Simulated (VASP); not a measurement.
# NaCl (Fm-3m) in VASP: single point with PBEsol

Aim: the single point of NaCl with PBEsol.

Program: VASP 6.6.1. These are calculated values, not measurements. Logs are shortened: lines on timing, memory, paths and dates and some standing lists are left out, and cuts for length are marked.

### 1 The cell of the first run

It takes space group Fm-3m (No. 225, cubic). The conventional cell has a = 4.717 Å, b = 4.717 Å, c = 4.717 Å, α = 90.00°, β = 90.00°, γ = 90.00°. Within 3.1 Å of Na (site symmetry m-3m) lie 6 Cl at 2.36 Å. Within 3.1 Å of Cl (site symmetry m-3m) lie 6 Na at 2.36 Å.

### 2 Single point, PBEsol

INCAR reads:

```
PREC = Accurate
ENCUT = 500
EDIFF = 1E-6
ISMEAR = 0
SIGMA = 0.02
LREAL = F
LASPH = T
NELM = 120
ALGO = Normal
ISIF = 2
LWAVE = F
LCHARG = F
GGA = PS
NBANDS = 14
GGA_COMPAT = F
```

KPOINTS reads:

```
regular mesh
0
Gamma
  12 12 12
```

POSCAR reads:

```
NaCl
1.0
    0.0000000000      2.3583359083      2.3583359083
    2.3583359083      0.0000000000      2.3583359083
    2.3583359083      2.3583359083      0.0000000000
Na Cl
1 1
Direct
    0.0000000000      0.0000000000      0.0000000000
    0.5000000000      0.5000000000      0.5000000000
```

Potentials or basis: VASP PAW PBE potentials, release 64 (Na_pv, Cl).

Launch:

```
> cat potpaw_PBE.64/Na_pv/POTCAR potpaw_PBE.64/Cl/POTCAR > POTCAR
> mpirun -np 1 vasp_std > vasp.out
```

OUTCAR:

```text
PREC = Accurate
   ENCUT = 500
   EDIFF = 1E-6
   ISMEAR = 0
   LREAL = F
   LASPH = T
   NELM = 120
   ISIF = 2
   GGA = PS

 ion  position               nearest neighbor table
   1  0.000  0.000  0.000-   2 2.36   2 2.36   2 2.36   2 2.36   2 2.36   2 2.36
   2  0.500  0.500  0.500-   1 2.36   1 2.36   1 2.36   1 2.36   1 2.36   1 2.36

  LATTYP: Found a face centered cubic cell.
 ALAT       =     4.7166718166

  Lattice vectors:

 A1 = (   0.0000000000,   2.3583359083,   2.3583359083)
 A2 = (   2.3583359083,   0.0000000000,   2.3583359083)
 A3 = (   2.3583359083,   2.3583359083,   0.0000000000)

Analysis of symmetry for initial positions (statically):
=====================================================================
 Subroutine PRICEL returns:
 Original cell was already a primitive cell.

 Routine SETGRP: Setting up the symmetry group for a
 face centered cubic supercell.

 Subroutine GETGRP returns: Found 48 space group operations
 (whereof 48 operations were pure point group operations)
 out of a pool of 48 trial point group operations.

The static configuration has the point symmetry O_h .

Analysis of symmetry for dynamics (positions and initial velocities):
=====================================================================
 Subroutine PRICEL returns:
 Original cell was already a primitive cell.

 Routine SETGRP: Setting up the symmetry group for a
 face centered cubic supercell.

 Subroutine GETGRP returns: Found 48 space group operations
 (whereof 48 operations were pure point group operations)
 out of a pool of 48 trial point group operations.

The dynamic configuration has the point symmetry O_h .

 Subroutine INISYM returns: Found 48 space group operations
 (whereof 48 operations are pure point group operations),
 and found     1 'primitive' translations

----------------------------------------------------------------------------------------

                                     Primitive cell

  volume of cell :      26.2329

  direct lattice vectors                    reciprocal lattice vectors
     0.000000000  2.358335908  2.358335908    -0.212013903  0.212013903  0.212013903
     2.358335908  0.000000000  2.358335908     0.212013903 -0.212013903  0.212013903
     2.358335908  2.358335908  0.000000000     0.212013903  0.212013903 -0.212013903

  length of vectors
     3.335190626  3.335190626  3.335190626     0.367218852  0.367218852  0.367218852

  position of ions in fractional coordinates (direct lattice)
     0.000000000  0.000000000  0.000000000
     0.500000000  0.500000000  0.500000000

  ion indices of the primitive-cell ions
   primitive index   ion index
                 1           1
                 2           2

----------------------------------------------------------------------------------------

 KPOINTS: regular mesh

Automatic generation of k-mesh.
 Grid dimensions read from file:
 generate k-points for:   12   12   12

 Generating k-lattice:

  Cartesian coordinates                     Fractional coordinates (reciprocal lattice)
    -0.017667825  0.017667825  0.017667825     0.083333333  0.000000000  0.000000000
     0.017667825 -0.017667825  0.017667825     0.000000000  0.083333333  0.000000000
     0.017667825  0.017667825 -0.017667825     0.000000000  0.000000000  0.083333333

  Length of vectors
     0.030601571  0.030601571  0.030601571

  Shift w.r.t. Gamma in fractional coordinates (k-lattice)
     0.000000000  0.000000000  0.000000000

 Subroutine IBZKPT returns following result:
 ===========================================

 Found     72 irreducible k-points:

 Following reciprocal coordinates:
            Coordinates               Weight
  0.000000  0.000000  0.000000      1.000000
  0.083333  0.000000  0.000000      8.000000
  0.166667  0.000000  0.000000      8.000000
  0.250000  0.000000  0.000000      8.000000
  0.333333  0.000000  0.000000      8.000000
  0.416667  0.000000  0.000000      8.000000
[... 16 lines left out ...]
  0.500000  0.166667  0.000000     24.000000
 -0.416667  0.166667  0.000000     24.000000
 [... further k-points ...]
   k-points           NKPTS =     72   k-points in BZ     NKDIM =     72   number of bands    NBANDS=     14
   number of dos      NEDOS =    301   number of ions     NIONS =      2
   total plane-waves  NPLWV =  13824
   dimension x,y,z NGX =    24 NGY =   24 NGZ =   24
   dimension x,y,z NGXF=    48 NGYF=   48 NGZF=   48
   ions per type =               1   1
   NGX,Y,Z   is equivalent  to a cutoff of  11.96, 11.96, 11.96 a.u.
   NGXF,Y,Z  is equivalent  to a cutoff of  23.93, 23.93, 23.93 a.u.
 SYSTEM =  unknown system
   PREC   = accura    normal or accurate (medium, high low for compatibility)
   ISTART =      0    job   : 0-new  1-cont  2-samecut
   ICHARG =      2    charge: 1-file 2-atom 10-const
   ISPIN  =      1    spin polarized calculation?
   LNONCOLLINEAR =      F non collinear calculations
   LSORBIT =      F    spin-orbit coupling
   LASPH  =      T    aspherical Exc in radial PAW
   ENCUT  =  500.0 eV  36.75 Ry    6.06 a.u.   6.08  6.08  6.08*2*pi/ulx,y,z
   NELM   =    120;   NELMIN=  2; NELMDL= -5     # of ELM steps
   EDIFF  = 0.1E-05   stopping-criterion for ELM
   LREAL  =      F    real-space projection
   EDIFFG = 0.1E-04   stopping-criterion for IOM
   NSW    =      0    number of steps for IOM
   IBRION =     -1    ionic relax: 0-MD 1-quasi-New 2-CG
   NFREE  =      0    steps in history (QN), initial steepest desc. (CG)
   ISIF   =      2    stress and relaxation
   ISYM   =      2    0-nonsym 1-usesym 2-fastsym
   POTIM  = 0.5000    time-step for ionic-motion
   TEBEG  =    0.0;   TEEND  =   0.0 temperature during run
   PSTRESS=    0.0 pullay stress
   NELECT =      14.0000    total number of electrons
   NUPDOWN=      -1.0000    fix difference up-down
   EMIN   =  10.00;   EMAX   =-10.00  energy-range for DOS
   EFERMI =   0.00;   METHOD = LEGACY
   ISMEAR =     0;   SIGMA  =   0.02  broadening in eV -4-tet -1-fermi 0-gaus
   EFERMI_NEDOS =   21; number of points for ismear=-14 and -15
   IALGO  =     38    algorithm
   IMIX   =      4    mixing-type and parameters
     AMIX     =   0.40;   BMIX     =  1.00
     AMIX_MAG =   1.60;   BMIX_MAG =  1.00
  volume/ion in A,a.u.               =      13.12        88.51
  Fermi-wavevector in a.u.,A,eV,Ry     =   1.327910  2.509385 23.991751  1.763344
  Thomas-Fermi vector in A             =   2.457187
   LORBIT       =      0    0 simple, 1 ext, 2 COOP (PROOUT), +10 PAW based schemes
   GGA     = PS    functional components
   LHFCALC =     F    Hartree Fock is set to
   AEXX    =    0.0000 exact exchange contribution
   IVDW    =     0    specifies the selected vdW correction
   LEPSILON=     F    determine dielectric tensor
   LRPA    =     F    only Hartree local field effects (RPA)
 non-spin polarized calculation
 Gauss-broadening in eV      SIGMA  =   0.02
  energy-cutoff  :      500.00
  volume of cell :       26.23
 maximum number of plane-waves:       684
   NGX = 13   NGY = 13   NGZ = 13

 number of electron      14.0000009 magnetization

 Free energy of the ion-electron system (eV)
  ---------------------------------------------------
  ext. energy  EPLUGINS =         0.00000000
  ---------------------------------------------------
  free energy    TOTEN  =        -5.44260345 eV

  energy without entropy =       -5.44260345  energy(sigma->0) =       -5.44260345

 E-fermi :   3.9461     XC(G=0): -10.9184

 val. band max:        3.7654647177   @ k =   0.0000   0.0000   0.0000
 cond. band min:      10.3121651113   @ k =   0.5000   0.5000   0.0000
 fundamental gap:      6.5467003936
 Fermi energy:         3.9460754194

 k-point     1 :       0.0000    0.0000    0.0000
  band No.  band energies     occupation
      1     -16.6864      2.00000
      2     -16.6864      2.00000
      3     -16.6864      2.00000
      4     -10.9700      2.00000
      5       3.7655      2.00000
      6       3.7655      2.00000
      7       3.7655      2.00000
      8      11.7261      0.00000
      9      14.6774      0.00000
     10      14.6774      0.00000
     11      14.6774      0.00000
     12      17.8197      0.00000
     13      17.8197      0.00000
     14      20.0421      0.00000

 k-point     2 :       0.0833    0.0000    0.0000
  band No.  band energies     occupation
      1     -16.7118      2.00000
      2     -16.6874      2.00000
      3     -16.6874      2.00000
      4     -10.8780      2.00000
      5       3.3828      2.00000
      6       3.7033      2.00000
      7       3.7033      2.00000
      8      12.0604      0.00000
      9      14.4203      0.00000
     10      14.8510      0.00000
     11      14.8510      0.00000
     12      17.7820      0.00000
     13      17.7820      0.00000
     14      20.7930      0.00000

 k-point     3 :       0.1667    0.0000    0.0000
  band No.  band energies     occupation
      1     -16.7783      2.00000
      2     -16.6899      2.00000
      3     -16.6899      2.00000
      4     -10.6209      2.00000
      5       2.4584      2.00000
      6       3.5400      2.00000
      7       3.5400      2.00000
      8      12.4612      0.00000
      9      14.4469      0.00000
     10      15.2658      0.00000
     11      15.2658      0.00000
     12      17.8141      0.00000
     13      17.8141      0.00000
     14      22.4588      0.00000

 k-point     4 :       0.2500    0.0000    0.0000
  band No.  band energies     occupation
      1     -16.8639      2.00000
      2     -16.6934      2.00000
      3     -16.6934      2.00000
      4     -10.2518      2.00000
      5       1.3629      2.00000
      6       3.3304      2.00000
      7       3.3304      2.00000
      8      12.1815      0.00000
      9      15.5870      0.00000
     10      15.6004      0.00000
     11      15.6004      0.00000
     12      18.3019      0.00000
     13      18.3019      0.00000
     14      23.4516      0.00000

 k-point     5 :       0.3333    0.0000    0.0000
  band No.  band energies     occupation
      1     -16.9441      2.00000
      2     -16.6969      2.00000
      3     -16.6969      2.00000
      4      -9.8540      2.00000
      5       0.3671      2.00000
      6       3.1339      2.00000
      7       3.1339      2.00000
      8      11.7908      0.00000
      9      15.6618      0.00000
     10      15.6618      0.00000
     11      17.1255      0.00000
[... 276 lines left out ...]
 k-point    22 :       0.4167    0.1667    0.0000
  band No.  band energies     occupation
      1     -16.9338      2.00000
      2     -16.7232      2.00000
      3     -16.7174      2.00000
      4      -9.6579      2.00000
      5       0.2701      2.00000
      6       2.5048      2.00000
      7       2.8514      2.00000
      8      12.2334      0.00000
      9      15.1361      0.00000
     10      15.7923      0.00000
     11      16.6860      0.00000
     12      20.6101      0.00000
     13      21.4320      0.00000
     14      25.0302      0.00000

 k-point    23 :       0.5000    0.1667    0.0000
  band No.  band energies     occupation
      1     -16.9659      2.00000
      2     -16.7336      2.00000
      3     -16.7145      2.00000
      4      -9.4418      2.00000
      5      -0.1529      2.00000
      6       2.2653      2.00000
      7       2.7993      2.00000
      8      12.2995      0.00000
      9      14.8934      0.00000
     10      16.5341      0.00000
     11      16.9571      0.00000
     12      21.9512      0.00000
     13      22.2150      0.00000
     14      24.8314      0.00000

 k-point    24 :      -0.4167    0.1667    0.0000
  band No.  band energies     occupation
      1     -16.9715      2.00000
      2     -16.7419      2.00000
      3     -16.7084      2.00000
      4      -9.4005      2.00000
      5      -0.2115      2.00000
      6       2.1515      2.00000
      7       2.8351      2.00000
      8      12.4729      0.00000
      9      14.7677      0.00000
     10      16.4482      0.00000
     11      17.5948      0.00000
     12      20.7821      0.00000
     13      22.5402      0.00000
     14      24.5117      0.00000

 [... further k-points ...]

------------------------ aborting loop because EDIFF is reached ----------------------------------------

  FORCE on cell =-STRESS in cart. coord.  units (eV):
  Direction    XX          YY          ZZ          XY          YZ          ZX
  --------------------------------------------------------------------------------------
  -------------------------------------------------------------------------------------
  Total        7.4843100      7.4843100      7.4843100      0.0000000      0.0000000      0.0000000
  in kB      457.1043622    457.1043622    457.1043622      0.0000000      0.0000000      0.0000000
  external PRESSURE =     457.1043622 kB  Pullay stress =       0.0000000 kB

 VOLUME and BASIS-vectors are now :
 -----------------------------------------------------------------------------
  energy-cutoff  :      500.00
  volume of cell :       26.23
      direct lattice vectors                 reciprocal lattice vectors
     0.000000000  2.358335908  2.358335908    -0.212013903  0.212013903  0.212013903
     2.358335908  0.000000000  2.358335908     0.212013903 -0.212013903  0.212013903
     2.358335908  2.358335908  0.000000000     0.212013903  0.212013903 -0.212013903

 POSITION                                       TOTAL-FORCE (eV/Angst)
 -----------------------------------------------------------------------------------
      0.00000      0.00000      0.00000         0.000000      0.000000     -0.000000
      2.35834      2.35834      2.35834        -0.000000      0.000000      0.000000
 -----------------------------------------------------------------------------------
    total drift:                                0.000000     -0.000000     -0.000000

  FREE ENERGIE OF THE ION-ELECTRON SYSTEM (eV)
  ---------------------------------------------------
  free  energy   TOTEN  =        -5.4426034518 eV

  energy  without entropy=       -5.4426034518  energy(sigma->0) =       -5.44260345
```

It took 14 s on 1 thread of Intel Xeon 8481C, shared host; peak memory 0.14 GiB.

What came out:

```
Free energy            : -5.4426 eV
Pressure               : 45.7 GPa
Band gap on the k mesh : 6.55 eV (least direct gap 7.90 eV)
```

Caveat: the cell stands under pressure; the PAW data sets were made with another functional, which shifts forces and pressure a little. A k mesh can miss the band edges.
